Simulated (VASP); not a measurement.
Wanted: the native input for a VASP 6.6.1 run.

```
Task                   : single point
Functional             : PBE
Potentials or basis    : VASP PAW PBE potentials, release 64 (H, Mo_sv)
Cutoff                 : 520 eV
k mesh                 : 6 × 6 × 4
Occupations            : gaussian, width 0.1 eV
Spin                   : collinear spin
Starting moments       : [0.0, 0.0, 0.0, 0.0, 0.0, 0.0, 1.0] μB
Dipole correction      : no
Further INCAR settings : ALGO = Normal; EDIFF = 1e-06; NBANDS = 23
```

The structure of MoH6 lies in POSCAR:

```
MoH6
1.0
    3.4511509861      0.0000000000      0.0000000000
    0.0000000000      3.4511509861      0.0000000000
    0.0000000000      0.0000000000      4.5383011037
H Mo
6 1
Direct
    0.5000000000      0.0000000000      0.0000000000
    0.5000000000      0.0000000000      0.5000000000
    0.0000000000      0.5000000000      0.0000000000
    0.0000000000      0.5000000000      0.5000000000
    0.0000000000      0.0000000000      0.3881956140
    0.0000000000      0.0000000000      0.6118043860
    0.0000000000      0.0000000000      0.0000000000
```

This cell differs from its parent crystal: atoms taken out.

These files were run (other wordings do the same):

INCAR

```
SYSTEM = MoH6
PREC     = Accurate       ! precision mode
ENCUT    = 520            ! plane-wave cutoff, eV
EDIFF    = 1E-6           ! SCF threshold, eV
ISMEAR   = 0              ! smearing method
SIGMA    = 0.1            ! smearing width, eV
LREAL    = .FALSE.        ! projectors in reciprocal space
LASPH    = .TRUE.         ! aspherical terms in the spheres
NELM     = 150            ! most SCF steps
ALGO     = Normal         ! electronic algorithm
ISIF     = 2              ! what is computed and relaxed
LWAVE    = .FALSE.        ! write WAVECAR
LCHARG   = .FALSE.        ! write CHGCAR
ISPIN    = 2              ! spin polarisation
MAGMOM   = 0 0 0 0 0 0 1  ! initial moments
LORBIT   = 11             ! projections on sites
LMAXMIX  = 4              ! l up to which the mixer works
GGA      = PE             ! functional
NBANDS   = 23             ! bands
```

KPOINTS

```
Automatic mesh
0
G
  6 6 4
  0 0 0
```

Potentials or basis: VASP PAW PBE potentials, release 64 (H, Mo_sv).

Command:

```console
$ cat potpaw_PBE.64/H/POTCAR potpaw_PBE.64/Mo_sv/POTCAR > POTCAR
$ mpirun -np 1 vasp_std > vasp.out
```

It gave:

| Item | Value |
| --- | --- |
| Pressure | 3.4 GPa |
| Largest force | 0.221 eV/Å |
| Net moment | 1.53 μB per cell |
| Site moments | H -0.03, -0.11, +0.02 (each value once); Mo +1.71 μB |
| Valence electrons inside the program's atomic spheres | H 0.63, 0.37, 0.54 (each value once); Mo 12.44 |

Caveat: the cell differs from its parent crystal (atoms taken out); the stress differs along the axes, from -1 to 6 GPa.

It took 78 s on 1 thread of Intel(R) Xeon(R) Platinum 8488C (Sapphire Rapids), on a shared host, peak memory 0.22 GiB.
